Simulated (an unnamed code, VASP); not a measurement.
**Two plane-wave programs on RuS**

The input POSCAR:

```
RuS
1.0
    0.0442831210      2.4386090637      2.4572166628
    2.4293326128      0.0370853223      2.4644144614
    2.4483077383      2.4647819878      0.0181101968
Ru S
1 1
Direct
    0.5149518623      0.4887862312      0.4983814308
   -0.0149518623      0.0112137688      0.0016185692
```

INCAR.step1

```
SYSTEM = RuS
  PREC = Accurate
  ENCUT = 520
  ISMEAR = 0
  SIGMA = 0.05
  LREAL = .False.
  LASPH = .True.
  NELM = 60
  NBANDS = 17
  GGA = PE
  ALGO = Normal
  EDIFF = 1E-4
  LWAVE = .True.
  LCHARG = .False.
```

File INCAR.step2:

```
SYSTEM = RuS
  PREC = Accurate
  ENCUT = 520
  EDIFF = 1E-7
  ISMEAR = 0
  SIGMA = 0.05
  LREAL = .False.
  LASPH = .True.
  NELM = 60
  ALGO = Normal
  ISIF = 2
  LWAVE = .False.
  LCHARG = .False.
  METAGGA = R2SCAN
  LMIXTAU = .True.
  NBANDS = 17
  ISTART = 1
```

KPOINTS

```
Automatic mesh
0
Gamma
  12 12 12
  0 0 0
```

Input for the unnamed code:

```yaml
crystal:
  lattice:
    - [0.044283121, 2.4386090637, 2.4572166628]
    - [2.4293326128, 0.0370853223, 2.4644144614]
    - [2.4483077383, 2.4647819878, 0.0181101968]
  atoms:
    - { symbol: Ru, position: [0.5149518623, 0.4887862312, 0.4983814308] }
    - { symbol: S, position: [-0.0149518623, 0.0112137688, 0.0016185692] }
basis:
  ecutwfc: 500
  ecutrho_ratio: 4
kpoints:
  mp_grid: { grid: [12, 12, 12] }
hamiltonian:
  xc: r2scan
scf:
  occupations: { method: gaussian, width: 0.05 }
output:
  forces: true
  stress: true
  eigenvalues: true
```

Change from the starting cell: all atoms moved at random (sigma 0.06 Å), cell strained at random (1 %).

Alike in both runs: task single point; functional r2SCAN; k mesh 12 × 12 × 12; occupations gaussian, width 0.05 eV; no spin polarisation.

|  | VASP | unnamed code |
| --- | --- | --- |
| version | VASP 6.6.1 | unnamed code |
| potentials or method | VASP PAW PBE potentials, release 64 (Ru_pv, S), cutoff 520 eV | scalar-relativistic, plane waves, PAW |
| valence electrons in the cell | 20 | 22 |

|  | VASP | unnamed code | unnamed code less VASP |
| --- | --- | --- | --- |
| gap on the k mesh at the Fermi level (eV) | none | none | - |
| pressure (GPa) | 3.7 | 3.6 | -0.19 |
| traceless stress, the component that is largest in VASP (GPa) | -1.75 | -1.75 | +0.001 |
| rms of the force components (eV/Å) | 0.561 | 0.552 | -0.0090 |

VASP's potentials were made for PBE, not for r2SCAN. Atom by atom the forces differ by 0.009 eV/Å (rms over components). A gap of «none» marks a metal or a gap that the smearing closes. VASP's potentials hold 20 valence electrons a cell and the unnamed code's 22, so a difference there can come from the potentials and not from the codes.

Cost of the runs:

|  | unnamed code | VASP |
| --- | --- | --- |
| wall time | 38 s | not given |
| run on | 2 threads | 1 core |
| processor | Arm Neoverse V2 | AMD EPYC 7R13 |
| launch command | `dft run input.yaml --threads 2 --pin off --max-ram 2662MiB --backend cpu --events-out ev --progress --plain --runs-dir out` | `mpirun -np 1 vasp_std > vasp.out` |

Each time is that of a single run on a shared host, so it is rough. A time includes anything else that the run computed. The unnamed code was a development build. These times show the scale of the cost.
